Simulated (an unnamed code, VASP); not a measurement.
**One calculation of SnS, two programs**

The input INCAR:

```
SYSTEM = SnS
  PREC = Accurate
  ENCUT = 500
  EDIFF = 1E-6
  ISMEAR = 0
  SIGMA = 0.05
  LREAL = .FALSE.
  LASPH = .TRUE.
  NELM = 120
  ALGO = Normal
  ISIF = 2
  LWAVE = .FALSE.
  LCHARG = .FALSE.
  GGA = PS
  NBANDS = 50
  GGA_COMPAT = .FALSE.
```

KPOINTS

```
Automatic mesh
0
G
  4 8 6
  0 0 0
```

POSCAR

```
SnS
1.0
   11.0967523774      0.0000000000      0.0000000000
    0.0000000000      3.9844082481      0.0000000000
    0.0000000000      0.0000000000      4.2315428581
Sn S
4 4
Direct
    0.1185767382      0.2500000000      0.1101694999
    0.3814232618      0.7500000000      0.6101694999
    0.6185767382      0.2500000000      0.3898305001
    0.8814232618      0.7500000000      0.8898305001
    0.8533462424      0.2500000000      0.4747534667
    0.6466537576      0.7500000000      0.9747534667
    0.3533462424      0.2500000000      0.0252465333
    0.1466537576      0.7500000000      0.5252465333
```

Input for the unnamed code:

```yaml
crystal:
  lattice:
    - [11.0967523774, 0.0, 0.0]
    - [0.0, 3.9844082481, 0.0]
    - [0.0, 0.0, 4.2315428581]
  atoms:
    - { symbol: Sn, position: [0.1185767382, 0.25, 0.1101694999] }
    - { symbol: Sn, position: [0.3814232618, 0.75, 0.6101694999] }
    - { symbol: Sn, position: [0.6185767382, 0.25, 0.3898305001] }
    - { symbol: Sn, position: [0.8814232618, 0.75, 0.8898305001] }
    - { symbol: S, position: [0.8533462424, 0.25, 0.4747534667] }
    - { symbol: S, position: [0.6466537576, 0.75, 0.9747534667] }
    - { symbol: S, position: [0.3533462424, 0.25, 0.0252465333] }
    - { symbol: S, position: [0.1466537576, 0.75, 0.5252465333] }
basis:
  ecutwfc: 420
kpoints:
  mp_grid: { grid: [4, 8, 6] }
hamiltonian:
  xc: pbesol
scf:
  occupations: { method: gaussian, width: 0.05 }
output:
  forces: true
  stress: true
  eigenvalues: true
  write_density: true
  write_potential: true
  elf: true
  volumetric_format: npy
```

Alike in both runs: task single point; functional PBEsol; k mesh 4 × 8 × 6; occupations gaussian, width 0.05 eV; no spin polarisation.

```csv
,VASP,unnamed code
version,VASP 6.6.1,unnamed code
potentials or method,"VASP PAW PBE potentials, release 64 (Sn_d, S)","scalar-relativistic, plane waves, PAW"
plane-wave cutoff (eV),500,420
valence electrons in the cell,80,80
```

```tsv
	VASP	unnamed code	unnamed code less VASP
gap on the k mesh at the Fermi level (eV)	0.73	0.74	+0.006
least direct gap on the mesh (eV)	1.08	1.09	+0.008
pressure (GPa)	0.0	0.0	+0.01
rms of the force components (eV/Å)	0.005	0.001	-0.0039
```

VASP's potentials were made for PBE, not for PBEsol. Atom by atom the forces differ by 0.005 eV/Å (rms over components).

Cost of the runs:

- unnamed code: 6.5 s of wall time on 2 threads of an AMD EPYC 9R45 (Zen 5), started by `dft run input.yaml --threads 2 --pin off --max-ram 5120MiB --backend cpu --events-out ev --progress --plain --runs-dir out`.

Each time is that of a single run on a shared host, so it is rough. A time includes anything else that the run computed. The unnamed code was a development build.
